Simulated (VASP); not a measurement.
Set up this calculation in VASP 6.6.1, as the native input.

```
Task                   : single point
Functional             : PBEsol
Potentials or basis    : VASP PAW PBE potentials, release 64 (Ni, Si)
Cutoff                 : 520 eV
k mesh                 : 4 × 4 × 6
Occupations            : methfessel-paxton, width 0.1 eV
Spin                   : no spin polarisation
Dipole correction      : no
Further INCAR settings : LREAL = Auto; ALGO = Normal; EDIFF = 1e-06; NBANDS = 177
```

The structure of Si31Ni17 lies in POSCAR:

```
Si31Ni17
1.0
   10.7417769069      0.0000000000      0.0000000000
    0.0000000000     10.7417769069      0.0000000000
    0.0000000000      0.0000000000      5.3708884535
Ni Si
17 31
Direct
    0.0011671081      0.0011671081      0.0009092845
    0.0002698185      0.5003604626     -0.0043325381
    0.5003604626      0.0002698185     -0.0043325381
    0.4927706847      0.4927706847      0.0199303850
    0.0011671081      0.2488328919      0.4990907155
    0.0002698185      0.7496395374      0.5043325381
    0.5003604626      0.2497301815      0.5043325381
    0.4927706847      0.7572293153      0.4800696150
    0.2488328919      0.0011671081      0.4990907155
    0.2497301815      0.5003604626      0.5043325381
    0.7496395374      0.0002698185      0.5043325381
    0.7572293153      0.4927706847      0.4800696150
    0.2488328919      0.2488328919      0.0009092845
    0.2497301815      0.7496395374     -0.0043325381
    0.7496395374      0.2497301815     -0.0043325381
    0.7572293153      0.7572293153      0.0199303850
    0.6250000000      0.6250000000      0.7500000000
    0.1250000000      0.1250000000      0.2500000000
    0.1250000000      0.6250000000      0.2500000000
    0.6250000000      0.1250000000      0.2500000000
    0.6250000000      0.6250000000      0.2500000000
    0.3750116843      0.3750116843      0.7534751730
    0.3750116843      0.8749883157      0.7465248270
    0.8749883157      0.3750116843      0.7465248270
    0.8749883157      0.8749883157      0.7534751730
    0.1250000000      0.3753451114      0.7500000000
    0.1250000000      0.8746548886      0.7500000000
    0.6250000000      0.3910513836      0.7500000000
    0.6250000000      0.8589486164      0.7500000000
    0.3760168820      0.1250000000      0.2500000000
    0.3732878807      0.6250000000      0.2500000000
    0.8739831180      0.1250000000      0.2500000000
    0.8767121193      0.6250000000      0.2500000000
    0.3753451114      0.1250000000      0.7500000000
    0.3910513836      0.6250000000      0.7500000000
    0.8746548886      0.1250000000      0.7500000000
    0.8589486164      0.6250000000      0.7500000000
    0.1250000000      0.3760168820      0.2500000000
    0.1250000000      0.8739831180      0.2500000000
    0.6250000000      0.3732878807      0.2500000000
    0.6250000000      0.8767121193      0.2500000000
    0.3728585955      0.3728585955      0.2584466508
    0.3728585955      0.8771414045      0.2415533492
    0.8771414045      0.3728585955      0.2415533492
    0.8771414045      0.8771414045      0.2584466508
    0.1250000000      0.1250000000      0.7500000000
    0.1250000000      0.6250000000      0.7500000000
    0.6250000000      0.1250000000      0.7500000000
```

The input as run:

INCAR

```
PREC     = Accurate       # precision mode
ENCUT    = 520            # plane-wave cutoff, eV
EDIFF    = 1E-6           # SCF threshold, eV
ISMEAR   = 1              # smearing method
SIGMA    = 0.1            # smearing width, eV
LREAL    = Auto         
LASPH    = T              # aspherical terms in the spheres
NELM     = 80             # most SCF steps
ALGO     = Normal         # electronic algorithm
ISIF     = 2              # what is computed and relaxed
LWAVE    = F              # write WAVECAR
LCHARG   = F              # write CHGCAR
GGA      = PS             # functional
NBANDS   = 177            # bands
LUSENCCL = F
```

KPOINTS

```
regular mesh
0
Gamma
  4 4 6
```

Potentials or basis: VASP PAW PBE potentials, release 64 (Ni, Si).

Launch:

```sh
$ cat potpaw_PBE.64/Ni/POTCAR potpaw_PBE.64/Si/POTCAR > POTCAR
$ mpirun -np 1 vasp_std > vasp.out
```

Results of the run:

```
Pressure               : 0.2 GPa
Largest force          : 0.017 eV/Å
Band gap on the k mesh : zero (bands 147 and 148 overlap by 0.77 eV)
```

Caveat: the PAW data sets were made with another functional, which shifts forces and pressure a little.

It took 15 min on 1 × NVIDIA H100 80GB with 1 thread of AMD EPYC 7R13 Processor (Zen 3) (shared host), peak memory 2.5 GiB.
